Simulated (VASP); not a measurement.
# Br (C2/m) in VASP: single point with PBE+D3(BJ)

Aim: the single point of Br with PBE+D3(BJ).

All numbers are computed with VASP 6.6.1; they aren't measurements. Logs are shortened: lines on timing, memory, paths and dates and some standing lists are left out, and cuts for length are marked.

## 1. The cell of the first run

The structure is monoclinic, space group C2/m (No. 12). The conventional cell has a = 4.076 Å, b = 4.235 Å, c = 4.101 Å, α = 90.00°, β = 116.58°, γ = 90.00°. Br (site symmetry 2/m) has 4 Br at 2.94 Å within 3.9 Å.

## 2. Single point, PBE+D3(BJ)

INCAR reads:

```
SYSTEM = Br
  ALGO = Normal
  EDIFF = 1E-6
  ENCUT = 520
  GGA = PE
  ISIF = 2
  ISMEAR = 0
  IVDW = 12
  LASPH = .TRUE.
  LCHARG = .FALSE.
  LREAL = .FALSE.
  LWAVE = .FALSE.
  NBANDS = 10
  NELM = 80
  PREC = Accurate
  SIGMA = 0.15
```

KPOINTS reads:

```
k-points
0
G
  22 22 22
  0 0 0
```

POSCAR reads:

```
Br
1.0
   -1.5684883915      1.4263598404      3.6715357979
    1.4263598404     -1.5684883915      3.6715357979
    1.5116223850      1.5116223850     -3.7284018044
Br
1
Direct
    0.0000000000      0.0000000000      0.0000000000
```

Potentials or basis: VASP PAW PBE potentials, release 64 (Br).

On the command line:

```sh
$ cat potpaw_PBE.64/Br/POTCAR > POTCAR
$ mpirun -np 1 vasp_std > vasp.out
```

OUTCAR:

```text
SYSTEM = Br
   EDIFF = 1E-6
   ENCUT = 520
   GGA = PE
   ISIF = 2
   ISMEAR = 0
   IVDW = 12
   LASPH = .TRUE.
   LREAL = .FALSE.
   NELM = 80
   PREC = Accurate
 IVDW          = 12

 ion  position               nearest neighbor table
   1  0.000  0.000  0.000-

  Warning from LATTYP: Got some problem with cell dimensions!
  Tried to take original basis but could not verify dimensions!
  LATTYP: Found a base centered monoclinic cell.
 ALAT       =     4.0761006249
 B/A-ratio  =     1.0390702724
 C/A-ratio  =     1.0060686467
 COS(beta)  =    -0.4475051266

  Lattice vectors:

 A1 = (  -0.0568660065,   2.9379822254,  -0.0568660065)
 A2 = (   2.9379822254,  -0.0568660065,  -0.0568660065)
 A3 = (  -1.3694938339,  -1.3694938339,  -3.6146697914)

Analysis of symmetry for initial positions (statically):
=====================================================================
 Subroutine PRICEL returns:
 Original cell was already a primitive cell.

 Routine SETGRP: Setting up the symmetry group for a
 base centered monoclinic supercell.

 Subroutine GETGRP returns: Found  4 space group operations
 (whereof  4 operations were pure point group operations)
 out of a pool of  4 trial point group operations.

The static configuration has the point symmetry C_2h.

Analysis of symmetry for dynamics (positions and initial velocities):
=====================================================================
 Subroutine PRICEL returns:
 Original cell was already a primitive cell.

 Routine SETGRP: Setting up the symmetry group for a
 base centered monoclinic supercell.

 Subroutine GETGRP returns: Found  4 space group operations
 (whereof  4 operations were pure point group operations)
 out of a pool of  4 trial point group operations.

The dynamic configuration has the point symmetry C_2h.

 Subroutine INISYM returns: Found  4 space group operations
 (whereof  4 operations are pure point group operations),
 and found     1 'primitive' translations

----------------------------------------------------------------------------------------

                                     Primitive cell

  volume of cell :      31.6557

  direct lattice vectors                    reciprocal lattice vectors
    -1.568488392  1.426359840  3.671535798     0.009413142  0.343319879  0.143010104
     1.426359840 -1.568488392  3.671535798     0.343319879  0.009413142  0.143010104
     1.511622385  1.511622385 -3.728401804     0.347353097  0.347353097  0.013446360

  length of vectors
     4.239673731  4.239673731  4.297788325     0.372033649  0.372033649  0.491415458

[... 85 lines left out ...]
   ISYM   =      2    0-nonsym 1-usesym 2-fastsym
   POTIM  = 0.5000    time-step for ionic-motion
   TEBEG  =    0.0;   TEEND  =   0.0 temperature during run
   PSTRESS=    0.0 pullay stress
   NELECT =       7.0000    total number of electrons
   NUPDOWN=      -1.0000    fix difference up-down
   EMIN   =  10.00;   EMAX   =-10.00  energy-range for DOS
   EFERMI =   0.00;   METHOD = LEGACY
   ISMEAR =     0;   SIGMA  =   0.15  broadening in eV -4-tet -1-fermi 0-gaus
   EFERMI_NEDOS =   21; number of points for ismear=-14 and -15
   IALGO  =     38    algorithm
   IMIX   =      4    mixing-type and parameters
     AMIX     =   0.40;   BMIX     =  1.00
     AMIX_MAG =   1.60;   BMIX_MAG =  1.00
  volume/ion in A,a.u.               =      31.66       213.62
  Fermi-wavevector in a.u.,A,eV,Ry     =   0.989974  1.870779 13.334365  0.980048
  Thomas-Fermi vector in A             =   2.121611
   LORBIT       =      0    0 simple, 1 ext, 2 COOP (PROOUT), +10 PAW based schemes
   GGA     = PE    functional components
   LHFCALC =     F    Hartree Fock is set to
   AEXX    =    0.0000 exact exchange contribution
   IVDW    =    12    specifies the selected vdW correction
   LEPSILON=     F    determine dielectric tensor
   LRPA    =     F    only Hartree local field effects (RPA)
 non-spin polarized calculation
 Gauss-broadening in eV      SIGMA  =   0.15
  energy-cutoff  :      520.00
  volume of cell :       31.66
 maximum number of plane-waves:       868
   NGX = 15   NGY = 15   NGZ = 15

 number of electron       7.0000001 magnetization

 Free energy of the ion-electron system (eV)
  ---------------------------------------------------
  ext. energy  EPLUGINS =         0.00000000
  ---------------------------------------------------
  free energy    TOTEN  =        -1.43977787 eV

  energy without entropy =       -1.43343994  energy(sigma->0) =       -1.43660890

 E-fermi :   0.5297     XC(G=0):  -8.2536

 val. band max:        0.5295060088   @ k =   0.5000   0.2727   0.3636
 cond. band min:       0.5299744097   @ k =  -0.1364   0.4091   0.2727
 fundamental gap:      0.0004684009
 Fermi energy:         0.5296735081

 k-point     1 :       0.0000    0.0000    0.0000
  band No.  band energies     occupation
      1     -15.1202      2.00000
      2      -1.4106      2.00000
      3       1.2548      0.00000
      4       1.3906      0.00000
      5       6.1701      0.00000
      6      10.5260      0.00000
      7      10.6670      0.00000
      8      16.1282      0.00000
      9      16.3168      0.00000
     10      16.7895      0.00000
[... 287 lines left out ...]
 k-point    24 :      -0.4545    0.0455   -0.0000
  band No.  band energies     occupation
      1     -13.7733      2.00000
      2      -4.4344      2.00000
      3      -1.1580      2.00000
      4       1.8778      0.00000
      5       7.1999      0.00000
      6      12.3375      0.00000
      7      12.6381      0.00000
      8      14.6290      0.00000
      9      16.5553      0.00000
     10      18.0491      0.00000

 [... further k-points ...]

------------------------ aborting loop because EDIFF is reached ----------------------------------------

 Edisp (eV)   -0.22632

 E8    (eV) :    -0.0894

  FORCE on cell =-STRESS in cart. coord.  units (eV):
  Direction    XX          YY          ZZ          XY          YZ          ZX
  --------------------------------------------------------------------------------------
  -------------------------------------------------------------------------------------
  Total      -0.80520    -0.80520    -0.06391     0.05359     0.03633     0.03633
  in kB     -40.75333   -40.75333    -3.23459     2.71211     1.83889     1.83889
  external pressure =      -28.25 kB  Pullay stress =        0.00 kB

 VOLUME and BASIS-vectors are now :
 -----------------------------------------------------------------------------
  energy-cutoff  :      520.00
  volume of cell :       31.66
      direct lattice vectors                 reciprocal lattice vectors
    -1.568488392  1.426359840  3.671535798     0.009413142  0.343319879  0.143010104
     1.426359840 -1.568488392  3.671535798     0.343319879  0.009413142  0.143010104
     1.511622385  1.511622385 -3.728401804     0.347353097  0.347353097  0.013446360

 POSITION                                       TOTAL-FORCE (eV/Angst)
 -----------------------------------------------------------------------------------
      0.00000      0.00000      0.00000         0.000000      0.000000      0.000000
 -----------------------------------------------------------------------------------
    total drift:                                0.000000      0.000000      0.000000

  FREE ENERGIE OF THE ION-ELECTRON SYSTEM (eV)
  ---------------------------------------------------
  free  energy   TOTEN  =        -1.6660976225 eV

  energy  without entropy=       -1.6597596910  energy(sigma->0) =       -1.66292866
```

OSZICAR:

```text
N       E                     dE             d eps       ncg     rms          rms(c)
DAV:   1     0.219937149383E+02    0.21994E+02   -0.28119E+03 56024   0.529E+02
DAV:   2    -0.477139950729E+00   -0.22471E+02   -0.21819E+02 71652   0.952E+01
DAV:   3    -0.148180145490E+01   -0.10047E+01   -0.99253E+00 68206   0.192E+01
DAV:   4    -0.148567699035E+01   -0.38755E-02   -0.38750E-02 69538   0.143E+00
DAV:   5    -0.148568934100E+01   -0.12351E-04   -0.12351E-04 68524   0.755E-02    0.478E+00
DAV:   6    -0.145353111465E+01    0.32158E-01   -0.20726E-02 63102   0.796E-01    0.292E+00
DAV:   7    -0.143979446931E+01    0.13737E-01   -0.41351E-02 63162   0.115E+00    0.171E-01
DAV:   8    -0.143977521252E+01    0.19257E-04   -0.11252E-03 61712   0.210E-01    0.552E-02
DAV:   9    -0.143977490388E+01    0.30864E-06   -0.10893E-05 71482   0.237E-02    0.913E-03
DAV:  10    -0.143977773676E+01   -0.28329E-05   -0.44446E-06 61758   0.130E-02    0.974E-03
DAV:  11    -0.143977786963E+01   -0.13287E-06   -0.23227E-07 37988   0.258E-03
   1 F= -.16660976E+01 E0= -.16629287E+01  d E =-.633793E-02
```

Run time: 28 min. Hardware: 1 thread of Intel Xeon 8259CL, shared host; peak memory 0.85 GiB.

Results:

```
Free energy                : -1.6661 eV
Pressure                   : -2.8 GPa
Band gap on the k mesh     : zero (an odd number of electrons rules out a gap without spin polarisation)
Dispersion energy per atom : -0.226 eV
```

Caveat: an odd number of electrons without spin polarisation forces a metal; a magnetic or distorted state may lie lower.
